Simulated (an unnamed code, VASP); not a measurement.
**MgF2 in VASP and in the unnamed code**

INCAR

```
PREC = Accurate ; ENCUT = 600
EDIFF = 1E-6 ; ISMEAR = -1
SIGMA = 0.1 ; LREAL = False
LASPH = True ; NELM = 120
ALGO = Normal ; ISIF = 2
LWAVE = False ; LCHARG = False
NBANDS = 25 ; GGA_COMPAT = False
```

The input KPOINTS:

```
regular mesh
0
Gamma
  7 7 10
```

Contents of POSCAR:

```
MgF2
1.0
    4.4568346157      0.0000000000      0.0000000000
    0.0000000000      4.4568346157      0.0000000000
    0.0000000000      0.0000000000      2.9588684384
Mg F
2 4
Direct
    0.0000000000      0.0000000000      0.0000000000
    0.5000000000      0.5000000000      0.5000000000
    0.3021189815      0.3021189815      0.0000000000
    0.6978810185      0.6978810185      0.0000000000
    0.8021189815      0.1978810185      0.5000000000
    0.1978810185      0.8021189815      0.5000000000
```

Input for the unnamed code:

```yaml
crystal:
  lattice:
    - [4.4568346157, 0.0, 0.0]
    - [0.0, 4.4568346157, 0.0]
    - [0.0, 0.0, 2.9588684384]
  atoms:
    - { symbol: Mg, position: [0.0, 0.0, 0.0] }
    - { symbol: Mg, position: [0.5, 0.5, 0.5] }
    - { symbol: F, position: [0.3021189815, 0.3021189815, 0.0] }
    - { symbol: F, position: [0.6978810185, 0.6978810185, 0.0] }
    - { symbol: F, position: [0.8021189815, 0.1978810185, 0.5] }
    - { symbol: F, position: [0.1978810185, 0.8021189815, 0.5] }
kpoints:
  mp_grid: { grid: [7, 7, 10] }
scf:
  occupations: { method: fermi_dirac, width: 0.1 }
hamiltonian:
  xc: lda
  pseudopotentials: { kind: all_electron, lapw: { basis_error: 0.001 } }
output:
  forces: true
  stress: true
  eigenvalues: true
  populations: true
```

Change from the starting cell: volume scaled by 0.94, LAPW.

Alike in both runs: task single point; functional LDA; k mesh 7 × 7 × 10; occupations fermi-dirac, width 0.1 eV; no spin polarisation.

|  | VASP | unnamed code |
| --- | --- | --- |
| version | VASP 6.6.1 | unnamed code |
| potentials or method | VASP PAW LDA potentials, release 64 (Mg, F), cutoff 600 eV | all-electron LAPW, scalar-relativistic |

|  | VASP | unnamed code | unnamed code less VASP |
| --- | --- | --- | --- |
| gap on the k mesh at the Fermi level (eV) | 7.50 | 7.52 | +0.015 |
| pressure (GPa) | 5.9 | 8.1 | +2.23 |
| traceless stress, the component that is largest in VASP (GPa) | 0.23 | 0.07 | -0.160 |
| rms of the force components (eV/Å) | 0.005 | 0.001 | -0.0043 |

LDA's correlation is that of Perdew and Zunger in VASP and of Perdew and Wang (1992) in the unnamed code. Atom by atom the forces differ by 0.004 eV/Å (rms over components). The unnamed code ran all-electron here, and VASP with PAW potentials.

How long it took:

|  | VASP | unnamed code |
| --- | --- | --- |
| wall time | not given | 32 s |
| run on | 1 core | 2 threads |
| processor | Intel Xeon 6975P-C (Granite Rapids) | Arm Neoverse V1 |
| launch command | `mpirun -np 1 vasp_std > vasp.out` | `dft run input.yaml --threads 2 --pin off --max-ram 5120MiB --backend cpu --events-out ev --progress --plain --runs-dir out` |

Each run was timed once on a host shared with other jobs, which can slow it. A run may also have computed things that aren't shown. The unnamed code was a development build. These times show the scale of the cost.
